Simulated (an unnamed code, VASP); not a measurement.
ZrS2 in VASP and in the unnamed code

INCAR

```
SYSTEM = ZrS2
  ALGO = Normal
  EDIFF = 1E-6
  ENCUT = 500
  GGA = PE
  GGA_COMPAT = .FALSE.
  ISIF = 2
  ISMEAR = 0
  IVDW = 12
  LASPH = .TRUE.
  LCHARG = .TRUE.
  LMAXMIX = 4
  LORBIT = 11
  LORBMOM = .TRUE.
  LREAL = .FALSE.
  LSORBIT = .TRUE.
  LVHAR = .TRUE.
  LWAVE = .FALSE.
  MAGMOM = 0 0 0 0 0 0 0 0 0
  NBANDS = 37
  NELM = 200
  PREC = Accurate
  SIGMA = 0.02
```

File KPOINTS:

```
k-points
0
G
  12 12 6
  0 0 0
```

POSCAR

```
ZrS2
1.0
    3.6346710619      0.0000000000      0.0000000000
   -1.8173355310      3.1477174740      0.0000000000
    0.0000000000      0.0000000000      5.7209341361
Zr S
1 2
Direct
    0.0000000000      0.0000000000      0.0000000000
    0.6666666667      0.3333333333      0.7446994438
    0.3333333333      0.6666666667      0.2553005562
```

Input for the unnamed code:

```yaml
crystal:
  lattice:
    - [3.6346710619, 0.0, 0.0]
    - [-1.817335531, 3.147717474, 0.0]
    - [0.0, 0.0, 5.7209341361]
  atoms:
    - { symbol: Zr, position: [0.0, 0.0, 0.0] }
    - { symbol: S, position: [0.6666666667, 0.3333333333, 0.7446994438] }
    - { symbol: S, position: [0.3333333333, 0.6666666667, 0.2553005562] }
basis:
  ecutwfc: 420
kpoints:
  mp_grid: { grid: [12, 12, 6] }
  band_path:
    path:
      - [[0.0, 0.0, 0.0], [0.5, 0.0, 0.0], [0.33333333, 0.33333333, 0.0], [0.0, 0.0, 0.0], [0.0, 0.0, 0.5], [0.5, 0.0, 0.5], [0.33333333, 0.33333333, 0.5], [0.0, 0.0, 0.5]]
      - [[0.5, 0.0, 0.5], [0.5, 0.0, 0.0]]
      - [[0.33333333, 0.33333333, 0.5], [0.33333333, 0.33333333, 0.0]]
    npoints: 10
hamiltonian:
  xc: pbe
  dispersion: d3bj
scf:
  occupations: { method: gaussian, width: 0.02 }
output:
  forces: true
  stress: true
  eigenvalues: true
  populations: true
  dos: { projected: true, de: 0.02 }
  bader: false
magnetization:
  noncollinear: true
  spin_orbit: true
```

Alike in both runs: task single point; functional PBE; dispersion D3(BJ); k mesh 12 × 12 × 6; occupations gaussian, width 0.02 eV; non-collinear spin, spin-orbit coupling.

|  | VASP | unnamed code |
| --- | --- | --- |
| version | VASP 6.6.1 | unnamed code |
| potentials or method | VASP PAW PBE potentials, release 64 (Zr_sv, S) | plane waves, PAW |
| plane-wave cutoff (eV) | 500 | 420 |
| valence electrons in the cell | 24 | 24 |

```tsv
	VASP	unnamed code	unnamed code less VASP
pressure (GPa)	0.0	0.0	+0.03
rms of the force components (eV/Å)	0.004	0.000	-0.0035
```

Atom by atom the forces differ by 0.003 eV/Å (rms over components).

How long it took:

- unnamed code: 58 s of wall time on 1 thread of an Intel Xeon Platinum 8259CL (Skylake/Cascade Lake), started by `dft run input.yaml --threads 1 --pin off --max-ram 2560MiB --backend cpu --events-out ev --progress --plain --runs-dir out`.

Each run was timed once on a shared host, so it is rough. A time includes anything else that the run computed. The unnamed code was a development build. These times show the scale of the cost.
